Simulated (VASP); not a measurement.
Wanted: the native input for a VASP 6.6.1 run.

```yaml
Task: single point
Functional: PBE0
Potentials_or_basis: VASP PAW PBE potentials, release 64 (Sb, Ga_d)
Cutoff: 520 eV
k_mesh: 6 × 6 × 6
Occupations: fermi-dirac, width 0.05 eV
Spin: no spin polarisation
Dipole_correction: no
Grid_for_exact_exchange_PRECFOCK: Normal
Further_INCAR_settings: ALGO = Normal; EDIFF = 1e-06; NBANDS = 16
Share_of_exact_exchange: 0.25
```

Crystal: GaSb.

```
Sb Ga
1.0
     0.00000    3.05900    3.05900
     3.05900    0.00000    3.05900
     3.05900    3.05900    0.00000
Sb Ga
1 1
Direct
  0.75000 0.75000 0.75000
  0.00000 0.00000 0.00000
```

These files were run (other wordings do the same):

POSCAR

```
GaSb
1.0
    0.0000000000      3.0590000000      3.0590000000
    3.0590000000      0.0000000000      3.0590000000
    3.0590000000      3.0590000000      0.0000000000
Sb Ga
1 1
Direct
    0.7500000000      0.7500000000      0.7500000000
    0.0000000000      0.0000000000      0.0000000000
```

INCAR.step1

```
SYSTEM = GaSb
ALGO = Normal
EDIFF = 1E-5
ENCUT = 520
GGA = PE
ISIF = 2
ISMEAR = -1
LASPH = .TRUE.
LCHARG = .FALSE.
LREAL = .FALSE.
LWAVE = .TRUE.
NBANDS = 16
NELM = 80
PREC = Accurate
SIGMA = 0.05
```

INCAR.step2

```
SYSTEM = GaSb
AEXX = 0.25
ALGO = Normal
EDIFF = 1E-6
ENCUT = 520
GGA = PE
ISIF = 2
ISMEAR = -1
ISTART = 1
LASPH = .TRUE.
LCHARG = .FALSE.
LHFCALC = .TRUE.
LREAL = .FALSE.
LWAVE = .FALSE.
NBANDS = 16
NELM = 80
PREC = Accurate
PRECFOCK = Normal
SIGMA = 0.05
```

KPOINTS

```
k-points
0
G
  6 6 6
  0 0 0
```

Potentials or basis: VASP PAW PBE potentials, release 64 (Sb, Ga_d).

Run with:

```sh
$ cat potpaw_PBE.64/Sb/POTCAR potpaw_PBE.64/Ga_d/POTCAR > POTCAR
$ cp INCAR.step1 INCAR
$ mpirun -np 1 vasp_std > vasp.out
$ cp INCAR.step2 INCAR
$ mpirun -np 1 vasp_std > vasp.out
```

Results of the run:

- Pressure: -0.2 GPa
- Band gap on the k mesh: 1.45 eV

Caveat: the PAW data sets were made with another functional, which shifts forces and pressure a little; spin-orbit coupling is left out, which moves the levels of the heavy elements.

Run time: 45 min on 1 thread of Oxide Virtual Turin-like Processor, with other jobs on the host, peak memory 0.19 GiB.
